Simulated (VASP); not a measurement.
CuS, 2 atoms in the cell. The structure is cubic, space group F-43m (No. 216). Conventional cell: a = 5.124 Å, b = 5.124 Å, c = 5.124 Å, α = 90.00°, β = 90.00°, γ = 90.00°. Within 2.9 Å of Cu (site symmetry -43m) lie 4 S at 2.22 Å. Within 2.9 Å of S (site symmetry -43m) lie 4 Cu at 2.22 Å. 

| Quantity | Value |
| --- | --- |
| Program | VASP 6.6.1 |
| Task | single point |
| Functional | PBEsol |
| Potentials or basis | VASP PAW PBE potentials, release 64 (Cu, S) |
| Cutoff | 520 eV |
| k mesh | 10 × 10 × 10 |
| Occupations | gaussian, width 0.05 eV |
| Spin | collinear spin |
| Starting moments | [0.05, 0.0] μB |
| Dipole correction | no |
| Further INCAR settings | ALGO = Normal; EDIFF = 1e-07; NBANDS = 20 |

Potentials or basis: VASP PAW PBE potentials, release 64 (Cu, S).

Run with:

```bash
$ cat potpaw_PBE.64/Cu/POTCAR potpaw_PBE.64/S/POTCAR > POTCAR
$ mpirun -np 1 vasp_std > vasp.out
```

Hardware: 1 thread of Intel Xeon 8481C, on a shared host.

Question: How long does it take, and how much memory?

Answer: It took 29 s on 1 thread of Intel Xeon 8481C (shared host), peak memory 0.2 GiB. Counts: scf iterations 15, k points 47.
